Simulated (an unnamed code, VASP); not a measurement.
## KTaS3: VASP beside the unnamed code

Contents of INCAR:

```
SYSTEM = KTaS3
PREC = Accurate
ENCUT = 520
EDIFF = 1E-6
ISMEAR = 0
SIGMA = 0.1
LREAL = .FALSE.
LASPH = .TRUE.
NELM = 60
ALGO = Normal
ISIF = 2
LWAVE = .FALSE.
LCHARG = .FALSE.
GGA = PE
NBANDS = 49
```

The input KPOINTS:

```
Automatic mesh
0
G
  4 4 4
  0 0 0
```

POSCAR

```
KTaS3
1.0
    7.0582661400      0.0000000000      0.0000000000
    0.0000000000      7.0582661400      0.0000000000
    0.0000000000      0.0000000000      4.9909478500
K Ta S
2 2 6
Direct
    0.0000000000      0.5000000000      0.5000000000
    0.5000000000      0.0000000000      0.5000000000
    0.5000000000      0.5000000000      0.0000000000
    0.0000000000      0.0000000000      0.0000000000
    0.7863090500      0.2863090500      0.0000000000
    0.7136909500      0.7863090500      0.0000000000
    0.5000000000      0.5000000000      0.5000000000
    0.2136909500      0.7136909500      0.0000000000
    0.2863090500      0.2136909500      0.0000000000
    0.0000000000      0.0000000000      0.5000000000
```

Input for the unnamed code:

```yaml
crystal:
  lattice:
    - [7.05826614, 0.0, 0.0]
    - [0.0, 7.05826614, 0.0]
    - [0.0, 0.0, 4.99094785]
  atoms:
    - { symbol: K, position: [0.0, 0.5, 0.5] }
    - { symbol: K, position: [0.5, 0.0, 0.5] }
    - { symbol: Ta, position: [0.5, 0.5, 0.0] }
    - { symbol: Ta, position: [0.0, 0.0, 0.0] }
    - { symbol: S, position: [0.78630905, 0.28630905, 0.0] }
    - { symbol: S, position: [0.71369095, 0.78630905, 0.0] }
    - { symbol: S, position: [0.5, 0.5, 0.5] }
    - { symbol: S, position: [0.21369095, 0.71369095, 0.0] }
    - { symbol: S, position: [0.28630905, 0.21369095, 0.0] }
    - { symbol: S, position: [0.0, 0.0, 0.5] }
basis:
  ecutwfc: 420
kpoints:
  mp_grid: { grid: [4, 4, 4] }
hamiltonian:
  xc: pbe
scf:
  occupations: { method: gaussian, width: 0.1 }
  lower_state_search: "off"
output:
  forces: true
  stress: true
  eigenvalues: true
```

Alike in both runs: task single point; functional PBE; k mesh 4 × 4 × 4; occupations gaussian, width 0.1 eV; no spin polarisation.

|  | VASP | unnamed code |
| --- | --- | --- |
| version | VASP 6.6.1 | unnamed code |
| potentials or method | VASP PAW PBE potentials, release 64 (K_sv, Ta_pv, S) | scalar-relativistic, plane waves, PAW |
| plane-wave cutoff (eV) | 520 | 420 |
| valence electrons in the cell | 76 | 80 |

The unnamed code gave:

```
gap on the k mesh at the Fermi level (eV)                     : none
pressure (GPa)                                                : -6.1
traceless stress, the component that is largest in VASP (GPa) : 0.86
rms of the force components (eV/Å)                            : 0.074
```

Which values does VASP return?

gap on the k mesh at the Fermi level (eV): none; pressure (GPa): -6.1; traceless stress, the component that is largest in VASP (GPa): 0.87; rms of the force components (eV/Å): 0.074.

Atom by atom the forces differ by 0.000 eV/Å (rms over components). A gap of «none» marks a metal or a gap that the smearing closes. The functional is the same, so the differences come from potentials, cutoffs and numerics. VASP's potentials hold 76 valence electrons a cell and the unnamed code's 80, so a difference there can come from the potentials and not from the codes.

Neither program's run includes spin-orbit coupling.

Run times:

- unnamed code: 24 s of wall time on 1 thread of an Intel Xeon at 2.5 GHz (Skylake/Cascade Lake), started by `dft run input.yaml --threads 1 --pin off --max-ram 2560MiB --backend cpu --events-out ev --progress --plain --runs-dir out`.

Each run was timed once on a host shared with other jobs, which can slow it. A run may also have computed things that aren't shown. The unnamed code was a development build. These times show the scale of the cost.
